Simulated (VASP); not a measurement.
Write the native input for VASP 6.6.1 that does the following.

```yaml
Task: relaxation of shape and atoms at fixed volume
Functional: revPBE
Dispersion: D4
Potentials_or_basis: VASP PAW PBE potentials, release 64 (W_sv, C)
Cutoff: 600 eV
k_mesh: 10 × 10 × 8
Occupations: gaussian, width 0.05 eV
Spin: no spin polarisation
Dipole_correction: no
Further_INCAR_settings: ALGO = Normal; EDIFF = 1e-07; IBRION = 2; EDIFFG = -0.01; NSW = 60; ISIF = 4
```

The structure of WC lies in POSCAR:

```
WC
1.0
    2.9164530399      0.0000000000      0.0000000000
   -1.4582265200      2.5257224215      0.0000000000
    0.0000000000      0.0000000000      2.8460203165
W C
1 1
Direct
    0.0000000000      0.0000000000      0.0000000000
    0.6666666667      0.3333333333      0.5000000000
```

These files were run (other wordings do the same):

INCAR

```
SYSTEM = WC
PREC = Accurate ; ENCUT = 600
EDIFF = 1E-7 ; ISMEAR = 0
SIGMA = 0.05 ; LREAL = .FALSE.
LASPH = .TRUE. ; NELM = 120
ALGO = Normal ; ISIF = 4
LWAVE = .FALSE. ; LCHARG = .FALSE.
GGA = RE ; IVDW = 13
IBRION = 2 ; NSW = 60
EDIFFG = -0.01 ; GGA_COMPAT = .FALSE.
NELMIN = 4
```

KPOINTS

```
Automatic mesh
0
G
  10 10 8
  0 0 0
```

Potentials or basis: VASP PAW PBE potentials, release 64 (W_sv, C).

Run with:

```console
$ cat potpaw_PBE.64/W_sv/POTCAR potpaw_PBE.64/C/POTCAR > POTCAR
$ mpirun -np 1 vasp_std > vasp.out
```

Results of the run:

```
Energy gained by relaxing  : 0.0 meV/atom
Ionic steps                : 3
Pressure after relaxing    : -6.7 GPa
Band gap on the k mesh     : zero (bands 9 and 10 overlap by 1.19 eV)
Dispersion energy per atom : -0.803 eV
```

Caveat: the PAW data sets were made with another functional, which shifts forces and pressure a little; spin-orbit coupling is left out, which moves the levels of the heavy elements.

Wall time 67 s on 1 thread of Intel Xeon 8481C, on a shared host, peak memory 0.16 GiB.
